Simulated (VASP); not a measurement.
# Ta6N6O (a cell with a defect) in VASP: a series of runs

Ta6N6O (a cell with a defect) is run at these levels: PBEsol; tasks: single point.

All numbers are computed with VASP 6.6.1; they aren't measurements. Logs are shortened: lines on timing, memory, paths and dates and some standing lists are left out, and cuts for length are marked.

### 1 The cell of the first run

The cell holds a defect, 13 atoms: a = 5.178 Å, b = 5.178 Å, c = 5.792 Å, α = 90.00°, β = 90.00°, γ = 120.00°.

### 2 Single point, PBEsol

INCAR

```
  PREC = Accurate
  ENCUT = 520
  EDIFF = 1E-6
  ISMEAR = 1
  SIGMA = 0.1
  LREAL = F
  LASPH = T
  NELM = 120
  ALGO = Normal
  ISIF = 2
  LWAVE = F
  LCHARG = T
  GGA = PS
  LELF = T
  LVHAR = T
  NBANDS = 63
  GGA_COMPAT = F
```

KPOINTS

```
Automatic mesh
0
Gamma
  4 4 3
```

POSCAR

```
Ta6N6O
1.0
    5.1783381800     -0.0000000300      0.0000000000
   -2.5891690600      4.4845724200      0.0000000000
    0.0000000000      0.0000000000      5.7917586500
Ta N O
6 6 1
Direct
   -0.0245218504     -0.0086987113     -0.0218140996
    0.3447914592      0.6897725626      0.2486084257
    0.6679895241      0.3247743338      0.2486151594
   -0.0245792207     -0.0087018331      0.5190268072
    0.3356730464      0.6618287614      0.7486045711
    0.6747919405      0.3421309495      0.7486011179
    0.4038003302     -0.0022452504     -0.0293574042
    0.5974888763      0.5984771270      0.0043266651
    0.0044819811      0.4083488522      0.0038287162
    0.4037518212     -0.0022472573      0.5266044710
    0.5974684027      0.5984871614      0.4928832799
    0.0044653355      0.4083468453      0.4933801929
    0.2178683760      0.1325912374      0.2486177493
```

Potentials or basis: VASP PAW PBE potentials, release 64 (Ta_pv, N, O).

Command:

```
> cat potpaw_PBE.64/Ta_pv/POTCAR potpaw_PBE.64/N/POTCAR potpaw_PBE.64/O/POTCAR > POTCAR
> mpirun -np 1 vasp_std > vasp.out
```

OUTCAR:

```text
PREC = Accurate
   ENCUT = 520
   EDIFF = 1E-6
   ISMEAR = 1
   LREAL = F
   LASPH = T
   NELM = 120
   ISIF = 2
   GGA = PS

 ion  position               nearest neighbor table
   1  0.975  0.991  0.978-  13 1.91   8 2.00   9 2.09   7 2.20   4 2.66   4 3.13   5 3.16   6 3.20
                             6 3.21   2 3.23   3 3.27   5 3.29   5 3.37   3 3.38   2 3.40   6 3.41
   2  0.345  0.690  0.249-  11 2.13   8 2.13   9 2.16  12 2.16   7 2.18  10 2.18  13 2.62  13 2.68
                             3 2.85   5 2.90   5 2.90   3 3.04   3 3.09   4 3.23   1 3.23   1 3.40
   3  0.668  0.325  0.249-  13 2.03  12 2.12   9 2.12   8 2.16  11 2.16   7 2.24  10 2.24   2 2.85
                             6 2.90   6 2.90   2 3.04   2 3.09   4 3.27   1 3.27   4 3.38   1 3.38
   4  0.975  0.991  0.519-  13 1.91  11 2.00  12 2.09  10 2.20   1 2.66   1 3.13   5 3.16   6 3.20
                             6 3.21   2 3.23   3 3.27   5 3.29   5 3.37   3 3.38   2 3.40   6 3.41
   5  0.336  0.662  0.749-  10 2.05   7 2.05  11 2.14   8 2.14   9 2.14  12 2.14   2 2.90   2 2.90
                             6 2.95   6 2.96   6 3.05   4 3.16   1 3.16   1 3.29   4 3.29   1 3.37
   6  0.675  0.342  0.749-  10 2.07   7 2.07  12 2.15   9 2.15   8 2.16  11 2.16   3 2.90   3 2.90
                             5 2.95   5 2.96   5 3.05   4 3.20   1 3.20   4 3.21   1 3.21   1 3.41
   7  0.404  0.998  0.971-   5 2.05   6 2.07   2 2.18   1 2.20   3 2.24
   8  0.597  0.598  0.004-   1 2.00   2 2.13   5 2.14   6 2.16   3 2.16
   9  0.004  0.408  0.004-   1 2.09   3 2.12   5 2.14   6 2.15   2 2.16
  10  0.404  0.998  0.527-   5 2.05   6 2.07   2 2.18   4 2.20   3 2.24
  11  0.597  0.598  0.493-   4 2.00   2 2.13   5 2.14   6 2.16   3 2.16
  12  0.004  0.408  0.493-   4 2.09   3 2.12   5 2.14   6 2.15   2 2.16
  13  0.218  0.133  0.249-   1 1.91   4 1.91   3 2.03   2 2.62   2 2.68

  LATTYP: Found a hexagonal cell.
 ALAT       =     5.1783381800
 C/A-ratio  =     1.1184589435

  Lattice vectors:

 A1 = (   5.1783381800,  -0.0000000300,   0.0000000000)
 A2 = (  -2.5891690600,   4.4845724200,   0.0000000000)
 A3 = (   0.0000000000,   0.0000000000,   5.7917586500)

Analysis of symmetry for initial positions (statically):
=====================================================================
 Subroutine PRICEL returns:
 Original cell was already a primitive cell.

 Routine SETGRP: Setting up the symmetry group for a
 hexagonal supercell.

 Subroutine GETGRP returns: Found  1 space group operations
 (whereof  1 operations were pure point group operations)
 out of a pool of 24 trial point group operations.

The static configuration has the point symmetry C_1 .

Analysis of symmetry for dynamics (positions and initial velocities):
=====================================================================
 Subroutine PRICEL returns:
 Original cell was already a primitive cell.

 Routine SETGRP: Setting up the symmetry group for a
 hexagonal supercell.

 Subroutine GETGRP returns: Found  1 space group operations
 (whereof  1 operations were pure point group operations)
 out of a pool of 24 trial point group operations.

The dynamic configuration has the point symmetry C_1 .

 Subroutine INISYM returns: Found  1 space group operations
 (whereof  1 operations are pure point group operations),
 and found     1 'primitive' translations

----------------------------------------------------------------------------------------

                                     Primitive cell

  volume of cell :     134.4999

  direct lattice vectors                    reciprocal lattice vectors
     5.178338180 -0.000000030  0.000000000     0.193112147  0.111493349  0.000000000
    -2.589169060  4.484572420  0.000000000     0.000000001  0.222986700  0.000000000
     0.000000000  0.000000000  5.791758650     0.000000000  0.000000000  0.172659128

  length of vectors
     5.178338180  5.178338171  5.791758650     0.222986699  0.222986700  0.172659128

  position of ions in fractional coordinates (direct lattice)
     0.975478150  0.991301289  0.978185900
     0.344791459  0.689772563  0.248608426
     0.667989524  0.324774334  0.248615159
     0.975420779  0.991298167  0.519026807
     0.335673046  0.661828761  0.748604571
     0.674791941  0.342130950  0.748601118
     0.403800330  0.997754750  0.970642596
     0.597488876  0.598477127  0.004326665
     0.004481981  0.408348852  0.003828716
     0.403751821  0.997752743  0.526604471
     0.597468403  0.598487161  0.492883280
     0.004465336  0.408346845  0.493380193
     0.217868376  0.132591237  0.248617749

  ion indices of the primitive-cell ions
   primitive index   ion index
                 1           1
                 2           2
                 3           3
                 4           4
                 5           5
                 6           6
                 7           7
                 8           8
                 9           9
                10          10
                11          11
                12          12
                13          13

----------------------------------------------------------------------------------------

 KPOINTS: Automatic mesh

Automatic generation of k-mesh.
 Grid dimensions read from file:
 generate k-points for:    4    4    3

 Generating k-lattice:

  Cartesian coordinates                     Fractional coordinates (reciprocal lattice)
     0.048278037  0.027873337  0.000000000     0.250000000 -0.000000000  0.000000000
     0.000000000  0.055746675  0.000000000     0.000000000  0.250000000  0.000000000
     0.000000000  0.000000000  0.057553043     0.000000000  0.000000000  0.333333333

  Length of vectors
     0.055746675  0.055746675  0.057553043

  Shift w.r.t. Gamma in fractional coordinates (k-lattice)
     0.000000000  0.000000000  0.000000000

 Subroutine IBZKPT returns following result:
 ===========================================

 Found     26 irreducible k-points:

 Following reciprocal coordinates:
            Coordinates               Weight
  0.000000  0.000000  0.000000      1.000000
  0.250000  0.000000  0.000000      2.000000
  0.000000  0.250000  0.000000      2.000000
 -0.250000  0.250000  0.000000      2.000000
  0.500000  0.000000  0.000000      1.000000
  0.000000  0.500000  0.000000      1.000000
[... 16 lines left out ...]
  0.500000  0.250000  0.333333      2.000000
 -0.250000 -0.250000  0.333333      2.000000
 [... further k-points ...]
   k-points           NKPTS =     26   k-points in BZ     NKDIM =     26   number of bands    NBANDS=     63
   number of dos      NEDOS =    301   number of ions     NIONS =     13
   total plane-waves  NPLWV =  76800
   dimension x,y,z NGX =    40 NGY =   40 NGZ =   48
   dimension x,y,z NGXF=    80 NGYF=   80 NGZF=   96
   ions per type =               6   6   1
   NGX,Y,Z   is equivalent  to a cutoff of  12.84, 12.84, 13.78 a.u.
   NGXF,Y,Z  is equivalent  to a cutoff of  25.68, 25.68, 27.56 a.u.
 SYSTEM =  unknown system
   PREC   = accura    normal or accurate (medium, high low for compatibility)
   ISTART =      0    job   : 0-new  1-cont  2-samecut
   ICHARG =      2    charge: 1-file 2-atom 10-const
   ISPIN  =      1    spin polarized calculation?
   LNONCOLLINEAR =      F non collinear calculations
   LSORBIT =      F    spin-orbit coupling
   LASPH  =      T    aspherical Exc in radial PAW
   ENCUT  =  520.0 eV  38.22 Ry    6.18 a.u.   9.63  9.63 10.77*2*pi/ulx,y,z
   NELM   =    120;   NELMIN=  2; NELMDL= -5     # of ELM steps
   EDIFF  = 0.1E-05   stopping-criterion for ELM
   LREAL  =      F    real-space projection
   EDIFFG = 0.1E-04   stopping-criterion for IOM
   NSW    =      0    number of steps for IOM
   IBRION =     -1    ionic relax: 0-MD 1-quasi-New 2-CG
   NFREE  =      0    steps in history (QN), initial steepest desc. (CG)
   ISIF   =      2    stress and relaxation
   ISYM   =      2    0-nonsym 1-usesym 2-fastsym
   POTIM  = 0.5000    time-step for ionic-motion
   TEBEG  =    0.0;   TEEND  =   0.0 temperature during run
   PSTRESS=    0.0 pullay stress
   NELECT =     102.0000    total number of electrons
   NUPDOWN=      -1.0000    fix difference up-down
   EMIN   =  10.00;   EMAX   =-10.00  energy-range for DOS
   EFERMI =   0.00;   METHOD = LEGACY
   ISMEAR =     1;   SIGMA  =   0.10  broadening in eV -4-tet -1-fermi 0-gaus
   EFERMI_NEDOS =   21; number of points for ismear=-14 and -15
   IALGO  =     38    algorithm
   IMIX   =      4    mixing-type and parameters
     AMIX     =   0.40;   BMIX     =  1.00
     AMIX_MAG =   1.60;   BMIX_MAG =  1.00
  volume/ion in A,a.u.               =      10.35        69.82
  Fermi-wavevector in a.u.,A,eV,Ry     =   1.492912  2.821195 30.324484  2.228787
  Thomas-Fermi vector in A             =   2.605380
   LORBIT       =      0    0 simple, 1 ext, 2 COOP (PROOUT), +10 PAW based schemes
   GGA     = PS    functional components
   LHFCALC =     F    Hartree Fock is set to
   AEXX    =    0.0000 exact exchange contribution
   IVDW    =     0    specifies the selected vdW correction
   LEPSILON=     F    determine dielectric tensor
   LRPA    =     F    only Hartree local field effects (RPA)
 non-spin polarized calculation
 Methfessel and Paxton  Order N= 1 SIGMA  =   0.10
  energy-cutoff  :      520.00
  volume of cell :      134.50
 maximum number of plane-waves:      3657
 NGX is ok and might be reduce to    40

 number of electron     102.0000005 magnetization

 Free energy of the ion-electron system (eV)
  ---------------------------------------------------
  ext. energy  EPLUGINS =         0.00000000
  ---------------------------------------------------
  free energy    TOTEN  =      -147.91685441 eV

  energy without entropy =     -147.91933957  energy(sigma->0) =     -147.91768280

 E-fermi :   8.6879     XC(G=0): -13.4752

 val. band max:        8.5894386728   @ k =  -0.2500   0.2500   0.0000
 cond. band min:       8.7533106826   @ k =   0.2500   0.0000   0.3333
 fundamental gap:      0.1638720098
 Fermi energy:         8.6878680565

 k-point     1 :       0.0000    0.0000    0.0000
  band No.  band energies     occupation
      1     -27.8305      2.00000
      2     -27.6427      2.00000
      3     -27.6142      2.00000
      4     -27.5482      2.00000
      5     -27.3059      2.00000
      6     -27.2712      2.00000
[... 55 lines left out ...]
     62      11.3166      0.00000
     63      11.8418      0.00000

 k-point     2 :       0.2500    0.0000    0.0000
  band No.  band energies     occupation
      1     -27.8178      2.00000
      2     -27.6589      2.00000
      3     -27.6393      2.00000
      4     -27.5423      2.00000
      5     -27.3185      2.00000
      6     -27.2643      2.00000
[... 55 lines left out ...]
     62      11.7989      0.00000
     63      11.9713      0.00000

 k-point     3 :       0.0000    0.2500    0.0000
  band No.  band energies     occupation
      1     -27.8143      2.00000
      2     -27.6542      2.00000
      3     -27.6438      2.00000
      4     -27.5614      2.00000
      5     -27.3241      2.00000
      6     -27.2455      2.00000
[... 1375 lines left out ...]
     62      12.1361      0.00000
     63      12.3345      0.00000

 k-point    24 :      -0.2500   -0.2500    0.3333
  band No.  band energies     occupation
      1     -27.6573      2.00000
      2     -27.5990      2.00000
      3     -27.4986      2.00000
      4     -27.4789      2.00000
      5     -27.3627      2.00000
      6     -27.2515      2.00000
[... 55 lines left out ...]
     62      11.9577      0.00000
     63      12.1792      0.00000

 [... further k-points ...]

------------------------ aborting loop because EDIFF is reached ----------------------------------------

  FORCE on cell =-STRESS in cart. coord.  units (eV):
  Direction    XX          YY          ZZ          XY          YZ          ZX
  --------------------------------------------------------------------------------------
  -------------------------------------------------------------------------------------
  Total       12.1320196     11.6314374     24.9979653      2.3594085     -0.0001153      0.0010812
  in kB      144.5179461    138.5549562    297.7785003     28.1055322     -0.0013730      0.0128794
  external PRESSURE =     193.6171342 kB  Pullay stress =       0.0000000 kB

 VOLUME and BASIS-vectors are now :
 -----------------------------------------------------------------------------
  energy-cutoff  :      520.00
  volume of cell :      134.50
      direct lattice vectors                 reciprocal lattice vectors
     5.178338180 -0.000000030  0.000000000     0.193112147  0.111493349  0.000000000
    -2.589169060  4.484572420  0.000000000     0.000000001  0.222986700  0.000000000
     0.000000000  0.000000000  5.791758650     0.000000000  0.000000000  0.172659128

 POSITION                                       TOTAL-FORCE (eV/Angst)
 -----------------------------------------------------------------------------------
      2.48471      4.44556      5.66542         0.415734     -0.786281      0.256721
     -0.00049      3.09333      1.43988         0.036208     -0.832192     -0.000486
      2.61818      1.45647      1.43992         0.343678      0.569218     -0.001621
      2.48442      4.44555      3.00608         0.421444     -0.784659     -0.256796
      0.02464      2.96802      4.33574        -0.119438     -0.235172      0.001652
      2.60847      1.53431      4.33572        -0.178233     -0.484266      0.002102
     -0.49234      4.47450      5.62173        -0.179296     -0.514792      0.586741
      1.54444      2.68391      0.02506        -0.033421     -0.122185     -0.308555
     -1.03407      1.83127      0.02218         0.071099     -0.501258     -0.343162
     -0.49259      4.47449      3.04997        -0.177709     -0.515244     -0.589088
      1.54431      2.68396      2.85466        -0.032729     -0.124526      0.308875
     -1.03416      1.83126      2.85754         0.071147     -0.500249      0.344172
      0.78490      0.59461      1.43993        -0.638484      4.831606     -0.000555
 -----------------------------------------------------------------------------------
    total drift:                               -0.000344      0.000262      0.000438

  FREE ENERGIE OF THE ION-ELECTRON SYSTEM (eV)
  ---------------------------------------------------
  free  energy   TOTEN  =      -147.9168544096 eV

  energy  without entropy=     -147.9193395721  energy(sigma->0) =     -147.91768280
```

Run time: 9.3 min. Hardware: 1 thread of Oxide Virtual Turin-like, shared host; peak memory 0.31 GiB.

What came out:

| Property | Result |
| --- | --- |
| Free energy | -147.9169 eV |
| Pressure | 19.4 GPa |
| Largest force | 4.874 eV/Å |
| Band gap on the k mesh | 0.16 eV |

Forces on the atoms (eV/Å):
```
Ta   0.416 -0.786  0.257
Ta   0.036 -0.832  0.000
Ta   0.344  0.569 -0.002
Ta   0.421 -0.785 -0.257
Ta  -0.119 -0.235  0.002
Ta  -0.178 -0.484  0.002
N   -0.179 -0.515  0.587
N   -0.033 -0.122 -0.309
N    0.071 -0.501 -0.343
N   -0.178 -0.515 -0.589
N   -0.033 -0.125  0.309
N    0.071 -0.500  0.344
O   -0.638  4.832 -0.001
```

Levels at points of the mesh, in eV from the valence-band top:
```
           k point  band 48  band 49  band 50  band 51  band 52  band 53  band 54  band 55
(0.00, 0.00, 0.00)    -2.40    -1.69    -0.75    -0.51     0.32     0.66     1.55     1.58
(0.50, 0.00, 0.00)    -2.27    -2.17    -1.79    -1.22     0.61     1.23     1.50     1.68
(0.00, 0.50, 0.00)    -2.47    -1.88    -1.50    -0.83     0.70     1.13     1.58     1.82
(0.50, 0.50, 0.00)    -2.38    -1.73    -1.32    -0.31     0.72     0.86     1.70     1.81
```

Caveat: the PAW data sets were made with another functional, which shifts forces and pressure a little; spin-orbit coupling is left out, which moves the levels of the heavy elements.

[end of part 1 of 2]
